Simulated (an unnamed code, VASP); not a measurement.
# Pd in VASP and in the unnamed code

The input INCAR:

```
SYSTEM = Pd
PREC = Accurate
ENCUT = 520
EDIFF = 1E-6
ISMEAR = -1
SIGMA = 0.05
LREAL = .False.
LASPH = .True.
NELM = 150
ALGO = Normal
ISIF = 2
LWAVE = .False.
LCHARG = .False.
ISPIN = 2
MAGMOM = 0.5 0.5 0.5
LORBIT = 11
LMAXMIX = 4
GGA = PE
NBANDS = 26
```

KPOINTS

```
regular mesh
0
Gamma
  9 9 13
  0 0 0
```

The input POSCAR:

```
Pd
1.0
    4.5062261304      0.0000000000      0.0000000000
   -2.2531130652      3.9025063041      0.0000000000
    0.0000000000      0.0000000000      2.6731704414
Pd
3
Direct
    0.0000000000      1.0000000000      1.0000000000
    0.3333333333      0.6666666667      0.5000000000
    0.6666666667      0.3333333333      0.5000000000
```

Input for the unnamed code:

```yaml
crystal:
  lattice:
    - [4.5062261304, 0.0, 0.0]
    - [-2.2531130652, 3.9025063041, 0.0]
    - [0.0, 0.0, 2.6731704414]
  atoms:
    - { symbol: Pd, position: [0.0, 1.0, 1.0], spin: 0.5 }
    - { symbol: Pd, position: [0.3333333333, 0.6666666667, 0.5], spin: 0.5 }
    - { symbol: Pd, position: [0.6666666667, 0.3333333333, 0.5], spin: 0.5 }
hamiltonian:
  xc: pbe
  pseudopotentials:
    kind: paw
    paw:
      Pd: "pseudopotentials/Pd.paw"
basis:
  ecutwfc: 420
  fft_grid_basis: typed
kpoints:
  mp_grid: { grid: [9, 9, 13], shift: [0, 0, 0] }
magnetization:
  spin_polarized: true
scf:
  occupations: { method: fermi_dirac, width: 0.05 }
  lower_state_search: "off"
output:
  stress: true
  write_density: true
  write_potential: true
  elf: true
  volumetric_format: npy
```

Alike in both runs: task single point; functional PBE; k mesh 9 × 9 × 13; occupations fermi-dirac, width 0.05 eV; collinear spin.

|  | VASP | unnamed code |
| --- | --- | --- |
| version | VASP 6.6.1 | unnamed code |
| potentials or method | VASP PAW PBE potentials, release 64 (Pd) | plane waves (420 eV) with PAW, scalar-relativistic |
| plane-wave cutoff (eV) | 520 | 420 |
| valence electrons in the cell | 30 | 54 |

|  | VASP | unnamed code | unnamed code less VASP |
| --- | --- | --- | --- |
| pressure (GPa) | -0.2 | 0.2 | +0.34 |
| traceless stress, the component that is largest in VASP (GPa) | 0.37 | 0.30 | -0.063 |
| net moment per atom (μB) | 0.11 | 0.09 | -0.019 |
| size of the moment on the site where the two differ most (μB) | 0.11 | 0.09 | -0.018 |

Site moments also hang on the region over which each program counts them. VASP's potentials hold 30 valence electrons a cell and the unnamed code's 54, so a difference there can come from the potentials and not from the codes.

Run times:

|  | VASP | unnamed code |
| --- | --- | --- |
| wall time | not given | 57 s |
| run on | 1 core | 1 thread |
| processor | Intel Xeon 6975P-C (Granite Rapids) | Intel Xeon Platinum 8259CL (Skylake/Cascade Lake) |
| launch command | `mpirun -np 1 vasp_std > vasp.out` | `dft run input.yaml --threads 1 --pin off --max-ram 3584MiB --backend cpu --events-out ev --progress --plain --runs-dir out` |

Each run was timed once on a shared host, so it is rough. A run may also have computed things that aren't shown. The unnamed code was a development build.
